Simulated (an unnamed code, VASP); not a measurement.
## Al in VASP and in the unnamed code

INCAR

```
SYSTEM = Al
PREC = Accurate
ENCUT = 400
EDIFF = 1E-6
ISMEAR = 0
SIGMA = 0.1
LREAL = Auto
LASPH = .True.
NELM = 120
ALGO = Normal
ISIF = 2
LWAVE = .False.
LCHARG = .False.
LDIPOL = .True.
IDIPOL = 3
DIPOL = 0.5 0.5 0.464
GGA = PE
IVDW = 12
NBANDS = 78
GGA_COMPAT = .False.
NELMDL = -8
```

File KPOINTS:

```
regular mesh
0
Gamma
  3 3 1
  0 0 0
```

POSCAR

```
Al
1.0
    8.4486369609      0.0000000000      0.0000000000
    0.0000000000      8.4486369609      0.0000000000
    0.0000000000      0.0000000000     23.9740884869
Al
36
Direct
    0.1666666667      0.1666666667      0.3336936044
    0.1666666667      0.5000000000      0.3336936044
    0.1666666667      0.8333333333      0.3336936044
    0.5000000000      0.1666666667      0.3336936044
    0.5000000000      0.5000000000      0.3336936044
    0.5000000000      0.8333333333      0.3336936044
    0.8333333333      0.1666666667      0.3336936044
    0.8333333333      0.5000000000      0.3336936044
    0.8333333333      0.8333333333      0.3336936044
    0.3333333333      0.3333333333      0.4167567344
    0.3333333333      0.6666666667      0.4167567344
    0.3333333333      0.0000000000      0.4167567344
    0.6666666667      0.3333333333      0.4167567344
    0.6666666667      0.6666666667      0.4167567344
    0.6666666667      0.0000000000      0.4167567344
    0.0000000000      0.3333333333      0.4167567344
    0.0000000000      0.6666666667      0.4167567344
    0.0000000000      0.0000000000      0.4167567344
    0.5002153128      0.5001219403      0.5091291335
    0.5000714481      0.8334009692      0.5089634012
    0.5000930376      0.1668457377      0.5089534019
    0.8333943350      0.5001206897      0.5091418800
    0.8334197653      0.8333613087      0.5089158734
    0.8334253047      0.1668884953      0.5089074505
    0.1667649796      0.5001369098      0.5091646814
    0.1668499471      0.8334178326      0.5090790721
    0.1668528994      0.1669531288      0.5090387766
    0.6667777431      0.6665967760      0.5965675512
    0.6668059776      0.0000395112      0.5967004304
    0.6667839251      0.3329053189      0.5967115544
   -0.0000026850      0.6670659463      0.5968672845
    0.0000051884      0.0002588249      0.5962704457
    0.0001824775      0.3334815248      0.5968571446
    0.3335805996      0.6670753940      0.5968978941
    0.3336422705      0.0002398507      0.5964767427
    0.3334456046      0.3335376713      0.5968595177
```

Input for the unnamed code:

```yaml
crystal:
  lattice:
    - [8.4486369609, 0.0, 0.0]
    - [0.0, 8.4486369609, 0.0]
    - [0.0, 0.0, 23.9740884869]
  atoms:
    - { symbol: Al, position: [0.1666666667, 0.1666666667, 0.3336936044] }
    - { symbol: Al, position: [0.1666666667, 0.5, 0.3336936044] }
    - { symbol: Al, position: [0.1666666667, 0.8333333333, 0.3336936044] }
    - { symbol: Al, position: [0.5, 0.1666666667, 0.3336936044] }
    - { symbol: Al, position: [0.5, 0.5, 0.3336936044] }
    - { symbol: Al, position: [0.5, 0.8333333333, 0.3336936044] }
    - { symbol: Al, position: [0.8333333333, 0.1666666667, 0.3336936044] }
    - { symbol: Al, position: [0.8333333333, 0.5, 0.3336936044] }
    - { symbol: Al, position: [0.8333333333, 0.8333333333, 0.3336936044] }
    - { symbol: Al, position: [0.3333333333, 0.3333333333, 0.4167567344] }
    - { symbol: Al, position: [0.3333333333, 0.6666666667, 0.4167567344] }
    - { symbol: Al, position: [0.3333333333, 0.0, 0.4167567344] }
    - { symbol: Al, position: [0.6666666667, 0.3333333333, 0.4167567344] }
    - { symbol: Al, position: [0.6666666667, 0.6666666667, 0.4167567344] }
    - { symbol: Al, position: [0.6666666667, 0.0, 0.4167567344] }
    - { symbol: Al, position: [0.0, 0.3333333333, 0.4167567344] }
    - { symbol: Al, position: [0.0, 0.6666666667, 0.4167567344] }
    - { symbol: Al, position: [0.0, 0.0, 0.4167567344] }
    - { symbol: Al, position: [0.5002153128, 0.5001219403, 0.5091291335] }
    - { symbol: Al, position: [0.5000714481, 0.8334009692, 0.5089634012] }
    - { symbol: Al, position: [0.5000930376, 0.1668457377, 0.5089534019] }
    - { symbol: Al, position: [0.833394335, 0.5001206897, 0.50914188] }
    - { symbol: Al, position: [0.8334197653, 0.8333613087, 0.5089158734] }
    - { symbol: Al, position: [0.8334253047, 0.1668884953, 0.5089074505] }
    - { symbol: Al, position: [0.1667649796, 0.5001369098, 0.5091646814] }
    - { symbol: Al, position: [0.1668499471, 0.8334178326, 0.5090790721] }
    - { symbol: Al, position: [0.1668528994, 0.1669531288, 0.5090387766] }
    - { symbol: Al, position: [0.6667777431, 0.666596776, 0.5965675512] }
    - { symbol: Al, position: [0.6668059776, 3.95112e-05, 0.5967004304] }
    - { symbol: Al, position: [0.6667839251, 0.3329053189, 0.5967115544] }
    - { symbol: Al, position: [-2.685e-06, 0.6670659463, 0.5968672845] }
    - { symbol: Al, position: [5.1884e-06, 0.0002588249, 0.5962704457] }
    - { symbol: Al, position: [0.0001824775, 0.3334815248, 0.5968571446] }
    - { symbol: Al, position: [0.3335805996, 0.667075394, 0.5968978941] }
    - { symbol: Al, position: [0.3336422705, 0.0002398507, 0.5964767427] }
    - { symbol: Al, position: [0.3334456046, 0.3335376713, 0.5968595177] }
basis:
  ecutwfc: 420
kpoints:
  mp_grid: { grid: [3, 3, 1] }
hamiltonian:
  xc: pbe
  dispersion: d3bj
scf:
  occupations: { method: gaussian, width: 0.1 }
output:
  forces: true
  eigenvalues: true
  write_density: true
  volumetric_format: npy
efield:
  axis: 3
  dipole_correction: true
  ramp_width: 0.04
```

Alike in both runs: task single point; functional PBE; dispersion D3(BJ); k mesh 3 × 3 × 1; occupations gaussian, width 0.1 eV; no spin polarisation.

|  | VASP | unnamed code |
| --- | --- | --- |
| version | VASP 6.6.1 | unnamed code |
| potentials or method | VASP PAW PBE potentials, release 64 (Al) | scalar-relativistic, plane waves, PAW |
| plane-wave cutoff (eV) | 400 | 420 |
| valence electrons in the cell | 108 | 108 |

|  | VASP | unnamed code | unnamed code less VASP |
| --- | --- | --- | --- |
| gap on the k mesh at the Fermi level (eV) | none | none | - |
| rms of the force components (eV/Å) | 0.180 | 0.181 | +0.0008 |

Atom by atom the forces differ by 0.001 eV/Å (rms over components). A gap of «none» marks a metal or a gap that the smearing closes.

Run times:

|  | VASP | unnamed code |
| --- | --- | --- |
| wall time | not given | 25 s |
| run on | 1 core | 4 threads |
| processor | virtual AMD Turin | Intel Xeon Platinum 8259CL (Skylake/Cascade Lake) |
| launch command | `mpirun -np 1 vasp_std > vasp.out` | `dft run input.yaml --threads 4 --pin off --max-ram 10240MiB --backend cpu --events-out ev --progress --plain --runs-dir out` |

Each time is that of a single run on a shared host, so it is rough. A time includes anything else that the run computed. The unnamed code was a development build. These times show the scale of the cost.
